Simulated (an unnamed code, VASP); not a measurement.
# Re in VASP and in the unnamed code

```xyz
6
Lattice="4.0666 2.3479 1.6301 -4.0666 2.3479 1.6301 0.0000 -4.6957 1.6301" Properties=species:S:1:pos:R:3 pbc="T T T"
Re    0.7596    1.3158    1.2226
Re   -1.5193   -0.0001    1.2226
Re    0.7598   -1.3157    1.2226
Re   -0.7596   -1.3158    3.6677
Re    1.5193    0.0001    3.6677
Re   -0.7598    1.3157    3.6677
```

Alike in both runs: functional PBE; k mesh 6 × 6 × 6; occupations gaussian, width 0.1 eV; no spin polarisation.

The unnamed code relaxed the structure, and its values are those at the end. VASP's run is a single point on that final structure, the one shown.

|  | VASP | unnamed code |
| --- | --- | --- |
| version | VASP 6.6.1 | unnamed code |
| potentials or method | VASP PAW PBE potentials, release 64 (Re) | scalar-relativistic, plane waves, PAW |
| plane-wave cutoff (eV) | 520 | 420 |
| valence electrons in the cell | 42 | 90 |

|  | VASP | unnamed code | unnamed code less VASP |
| --- | --- | --- | --- |
| gap on the k mesh at the Fermi level (eV) | none | none | - |
| pressure (GPa) | -0.6 | 0.0 | +0.60 |

A gap of «none» marks a metal or a gap that the smearing closes. VASP's potentials hold 42 valence electrons a cell and the unnamed code's 90, so a difference there can come from the potentials and not from the codes.

Neither program's run includes spin-orbit coupling.
